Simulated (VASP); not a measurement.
Here is a VASP 6.6.1 calculation.

INCAR

```
ALGO     = Normal         # electronic algorithm
EDIFF    = 1E-6           # SCF threshold, eV
ENCUT    = 520            # plane-wave cutoff, eV
GGA      = PE             # functional
ISIF     = 2              # what is computed and relaxed
ISMEAR   = 0              # smearing method
LASPH    = True           # aspherical terms in the spheres
LCHARG   = False          # write CHGCAR
LREAL    = False          # projectors in reciprocal space
LWAVE    = False          # write WAVECAR
NBANDS   = 35             # bands
NELM     = 60             # most SCF steps
PREC     = Accurate       # precision mode
SIGMA    = 0.05           # smearing width, eV
```

The input KPOINTS:

```
k-points
0
Gamma
  6 6 8
```

File POSCAR:

```
SnO2
1.0
    4.9639256357      0.0000000000      0.0000000000
    0.0000000000      4.9639396849      0.0000000000
    0.0000000000      0.0000000000      3.0627421172
Sn O
2 4
Direct
    0.5000000000      0.5000000000      0.5000000000
    0.0000000000      0.0000000000      0.0000000000
    0.2919258790      0.2919837714      0.0000000000
    0.7919258790      0.2080162286      0.5000000000
    0.2080741210      0.7919837714      0.5000000000
    0.7080741210      0.7080162286      0.0000000000
```

Potentials or basis: VASP PAW PBE potentials, release 64 (Sn_d, O).

The run is started by

```bash
$ cat potpaw_PBE.64/Sn_d/POTCAR potpaw_PBE.64/O/POTCAR > POTCAR
$ mpirun -np 1 vasp_std > vasp.out
```

(1) Estimate the pressure.

(2) Predict the largest force.

(3) Estimate the band gap on the k mesh.

Answers

(1) 0.9 GPa.

(2) 1.639 eV/Å.

(3) 0.35 eV.

Caveat: the stress differs along the axes, from -5 to 12 GPa; semilocal functionals underestimate gaps, and a narrow one can read as zero; spin-orbit coupling is left out, which moves the levels of the heavy elements; forces of over 1 eV/Å act on the atoms, so gaps and moduli don't describe the material at rest.

Cost: the PBE single point behind this (6 atoms in its input) needed 2.5 min on one MPI rank of Intel Xeon Platinum 8375C (Ice Lake). The host was shared, so the time is rough.
